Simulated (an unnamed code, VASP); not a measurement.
AlNi: VASP beside the unnamed code

```
CELL_PARAMETERS angstrom
1.96767 -1.96763 0.00000
2.26732 2.26729 0.00000
0.00000 0.00000 2.90044
ATOMIC_POSITIONS crystal
Al 0.00000 0.00000 0.00000
Ni 0.50000 0.50000 0.50000
```

Change from the starting cell: normal strain along x -0.0367, normal strain along y +0.1100.

Alike in both runs: task single point; functional PBE; k mesh 16 × 16 × 16; occupations gaussian, width 0.15 eV; no spin polarisation.

```csv
,VASP,unnamed code
version,VASP 6.6.1,unnamed code
potentials or method,"VASP PAW PBE potentials, release 64 (Al, Ni)","scalar-relativistic, plane waves, PAW"
plane-wave cutoff (eV),520,520
valence electrons in the cell,13,21
```

|  | VASP | unnamed code | unnamed code less VASP |
| --- | --- | --- | --- |
| gap on the k mesh at the Fermi level (eV) | none | none | - |
| pressure (GPa) | -8.7 | -8.6 | +0.04 |
| traceless stress, the component that is largest in VASP (GPa) | -3.67 | -3.58 | +0.084 |

A gap of «none» marks a metal or a gap that the smearing closes. VASP's potentials hold 13 valence electrons a cell and the unnamed code's 21, so a difference there can come from the potentials and not from the codes. The unnamed code's warnings: near symmetry operations not taken.

Cost of the runs:

- unnamed code: 28 s of wall time on 2 threads of an Arm Neoverse N1, started by `dft run input.yaml --threads 2 --pin off --max-ram 4096MiB --backend cpu --events-out ev --progress --plain --runs-dir out`.

Each run was timed once on a host shared with other jobs, which can slow it. A run may also have computed things that aren't shown. The unnamed code was a development build.
